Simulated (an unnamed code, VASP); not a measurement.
# ZrN in VASP and in the unnamed code

The input INCAR:

```
SYSTEM = ZrN
PREC = Accurate
ENCUT = 520
EDIFF = 1E-8
ISMEAR = -1
SIGMA = 0.03
LREAL = .FALSE.
LASPH = .TRUE.
NELM = 120
ALGO = Normal
ISIF = 2
LWAVE = .FALSE.
LCHARG = .FALSE.
LEFG = .TRUE.
NBANDS = 16
GGA_COMPAT = .FALSE.
```

File KPOINTS:

```
regular mesh
0
G
  9 9 9
  0 0 0
```

File POSCAR:

```
ZrN
1.0
    0.0000000000      2.2842300000      2.2842300000
    2.2842300000      0.0000000000      2.2842300000
    2.2842300000      2.2842300000      0.0000000000
Zr N
1 1
Direct
    0.0000000000      0.0000000000      0.0000000000
    0.5000000000      0.5000000000      0.5000000000
```

Input for the unnamed code:

```yaml
crystal:
  lattice:
    - [0.0, 2.28423, 2.28423]
    - [2.28423, 0.0, 2.28423]
    - [2.28423, 2.28423, 0.0]
  atoms:
    - { symbol: Zr, position: [0.0, 0.0, 0.0] }
    - { symbol: "N", position: [0.5, 0.5, 0.5] }
kpoints:
  mp_grid: { grid: [9, 9, 9] }
  band_path:
    path:
      - [0.0, 0.0, 0.0]
      - [0.5, 0.0, 0.5]
      - [0.625, 0.25, 0.625]
      - [0.375, 0.375, 0.75]
      - [0.0, 0.0, 0.0]
      - [0.5, 0.5, 0.5]
      - [0.5, 0.25, 0.75]
      - [0.5, 0.0, 0.5]
    npoints: 14
scf:
  occupations: { method: fermi_dirac, width: 0.03 }
hamiltonian:
  xc: lda
  pseudopotentials: { kind: paw }
output:
  forces: true
  stress: true
  eigenvalues: true
  efg: { contact_densities: true }
  populations: true
  bader: true
  dos: { projected: true, de: 0.2, e_range: [-14, 8] }
  write_density: true
  write_potential: true
  elf: true
  volumetric_format: npy
```

Alike in both runs: task electric field gradients; functional LDA; k mesh 9 × 9 × 9; occupations fermi-dirac, width 0.03 eV; no spin polarisation.

|  | VASP | unnamed code |
| --- | --- | --- |
| version | VASP 6.6.1 | unnamed code |
| potentials or method | VASP PAW LDA potentials, release 64 (Zr_sv, N) | PAW with the unnamed code's default frozen-core files, scalar-relativistic |
| plane-wave cutoff (eV) | 520 | 420 |
| valence electrons in the cell | 17 | 17 |

```csv
,VASP,unnamed code,unnamed code less VASP
pressure (GPa),-7.0,-7.7,-0.73
```

LDA's correlation is that of Perdew and Zunger in VASP and of Perdew and Wang (1992) in the unnamed code.

How long it took:

- unnamed code: 16 s of wall time on 1 thread of an Intel Xeon Platinum 8259CL (Skylake/Cascade Lake), started by `dft run input.yaml --threads 1 --pin off --max-ram 3072MiB --backend cpu --events-out ev --progress --plain --runs-dir out`.

Each time is that of a single run on a host shared with other jobs, which can slow it. A time includes anything else that the run computed. The unnamed code was a development build. These times show the scale of the cost.
